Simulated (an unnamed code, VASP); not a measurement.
## Two plane-wave programs on SnO

File INCAR:

```
PREC = Accurate ; ENCUT = 520
EDIFF = 1E-7 ; ISMEAR = 0
SIGMA = 0.15 ; LREAL = F
LASPH = T ; NELM = 80
ALGO = Normal ; ISIF = 2
LWAVE = F ; LCHARG = T
GGA = PE ; LELF = T
LVHAR = T ; NBANDS = 28
```

KPOINTS

```
regular mesh
0
Gamma
  12 12 10
```

Contents of POSCAR:

```
SnO
1.0
    3.8020000000      0.0332675000      0.0000000000
    0.0332675000      3.8020000000      0.0000000000
    0.0000000000      0.0000000000      4.8360000000
Sn O
2 2
Direct
    0.0000000000      0.5000000000      0.2385000000
    0.5000000000      0.0000000000      0.7615000000
    0.0000000000      0.0000000000      0.0000000000
    0.5000000000      0.5000000000      0.0000000000
```

Input for the unnamed code:

```yaml
crystal:
  lattice:
    - [3.802, 0.0332675, 0.0]
    - [0.0332675, 3.802, 0.0]
    - [0.0, 0.0, 4.836]
  atoms:
    - { symbol: Sn, position: [0.0, 0.5, 0.2385] }
    - { symbol: Sn, position: [0.5, 0.0, 0.7615] }
    - { symbol: O, position: [0.0, 0.0, 0.0] }
    - { symbol: O, position: [0.5, 0.5, 0.0] }
basis:
  ecutwfc: 420
kpoints:
  mp_grid: { grid: [12, 12, 10] }
hamiltonian:
  xc: pbe
scf:
  occupations: { method: gaussian, width: 0.15 }
output:
  forces: true
  stress: true
  eigenvalues: true
```

Change from the starting cell: strain +0.0175 x Voigt [0, 0, 0, 0, 0, 1], atoms carried along.

Alike in both runs: task single point; functional PBE; k mesh 12 × 12 × 10; occupations gaussian, width 0.15 eV; no spin polarisation.

```csv
,VASP,unnamed code
version,VASP 6.6.1,unnamed code
potentials or method,"VASP PAW PBE potentials, release 64 (Sn_d, O)","scalar-relativistic, plane waves, PAW"
plane-wave cutoff (eV),520,420
valence electrons in the cell,40,40
```

|  | VASP | unnamed code | unnamed code less VASP |
| --- | --- | --- | --- |
| gap on the k mesh at the Fermi level (eV) | none | none | - |
| pressure (GPa) | 4.4 | 4.2 | -0.24 |
| traceless stress, the component that is largest in VASP (GPa) | -1.46 | -1.46 | -0.006 |
| rms of the force components (eV/Å) | 0.179 | 0.144 | -0.0351 |

Atom by atom the forces differ by 0.035 eV/Å (rms over components). A gap of «none» marks a metal or a gap that the smearing closes. With one functional, cell and mesh, what is left measures potentials, basis and numerics.

Run times:

- unnamed code: 11 s of wall time on 1 thread of an Intel Xeon 6975P-C (Granite Rapids), started by `dft run input.yaml --threads 1 --pin off --max-ram 2560MiB --backend cpu --events-out ev --progress --plain --runs-dir out`.

Each time is that of a single run on a shared host, so it is rough. A time includes anything else that the run computed. The unnamed code was a development build. These times show the scale of the cost.
